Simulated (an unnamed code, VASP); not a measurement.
## Two plane-wave programs on Al3Ni2

```
Al Ni
1.0
     4.01408    0.00000    0.00000
    -2.00704    3.47630    0.00000
     0.00000    0.00000    4.83774
Al Ni
3 2
Direct
  0.00000 0.00000 0.00000
  0.33333 0.66667 0.64747
  0.66667 0.33333 0.35253
  0.33333 0.66667 0.14584
  0.66667 0.33333 0.85416
```

Alike in both runs: task relaxation of cell and atoms; functional PBEsol; k mesh 12 × 12 × 8; occupations gaussian, width 0.1 eV; no spin polarisation.

|  | VASP | unnamed code |
| --- | --- | --- |
| version | VASP 6.6.1 | unnamed code |
| potentials or method | VASP PAW PBE potentials, release 64 (Al, Ni) | scalar-relativistic, plane waves, PAW |
| plane-wave cutoff (eV) | 600 | 420 |
| valence electrons in the cell | 29 | 45 |

```csv
,VASP,unnamed code,unnamed code less VASP
"gap on the k mesh at the Fermi level, each at its own relaxed structure (eV)",none,none,-
relaxed volume (Å³/atom),13.50,13.49,-0.011
relaxed length of the cell vector where the two differ most in proportion (Å),4.861,4.859,-0.0015
```

VASP's potentials were made for PBE, not for PBEsol. A gap of «none» marks a metal or a gap that the smearing closes. VASP's potentials hold 29 valence electrons a cell and the unnamed code's 45, so a difference there can come from the potentials and not from the codes.

Time and hardware:

- unnamed code: 64 s of wall time on 1 thread of an Arm Neoverse V1, started by `dft run input.yaml --threads 1 --pin off --max-ram 2560MiB --backend cpu --events-out ev --progress --plain --runs-dir out`.

Each time is that of a single run on a shared host, so it is rough. The unnamed code's time covers its whole relaxation, of 4 steps. The unnamed code was a development build.
